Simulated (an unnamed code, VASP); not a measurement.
## MgF2: VASP beside the unnamed code

```
Mg F
1.0
     0.00000    2.49922    2.49922
     2.49922    0.00000    2.49922
     2.49922    2.49922    0.00000
Mg F
1 2
Direct
  0.00000 0.00000 0.00000
  0.25000 0.25000 0.25000
  0.75000 0.75000 0.75000
```

Change from the starting cell: species swapped into the CaF2 type (Fm-3m, No. 225).

Alike in both runs: functional PBE; k mesh 5 × 5 × 5; occupations gaussian, width 0.15 eV; no spin polarisation.

The unnamed code relaxed the structure, and its values are those at the end. VASP's run is a single point on that final structure, the one shown.

|  | VASP | unnamed code |
| --- | --- | --- |
| version | VASP 6.6.1 | unnamed code |
| potentials or method | VASP PAW PBE potentials, release 64 (Mg, F), cutoff 600 eV | scalar-relativistic, plane waves, PAW |
| valence electrons in the cell | 16 | 24 |

VASP gave:

| Item | Value |
| --- | --- |
| gap on the k mesh at the Fermi level (eV) | 6.21 |
| least direct gap on the mesh (eV) | 6.78 |
| pressure (GPa) | -1.1 |

Task: What did the unnamed code give for the same quantities?

Result: gap on the k mesh at the Fermi level (eV): 6.25; least direct gap on the mesh (eV): 6.82; pressure (GPa): 0.0.

VASP's potentials hold 16 valence electrons a cell and the unnamed code's 24, so a difference there can come from the potentials and not from the codes.

The k mesh is coarse, so the values compare programs but aren't converged.

How long it took:

- unnamed code: 7.2 s of wall time on 1 thread of an Intel Xeon at 2.5 GHz (Skylake/Cascade Lake), started by `dft run input.yaml --threads 1 --pin off --max-ram 2560MiB --backend cpu --events-out ev --progress --plain --runs-dir out`.

Each time is that of a single run on a host shared with other jobs, which can slow it. The unnamed code's time covers its whole relaxation, of 4 steps. The unnamed code was a development build. These times show the scale of the cost.
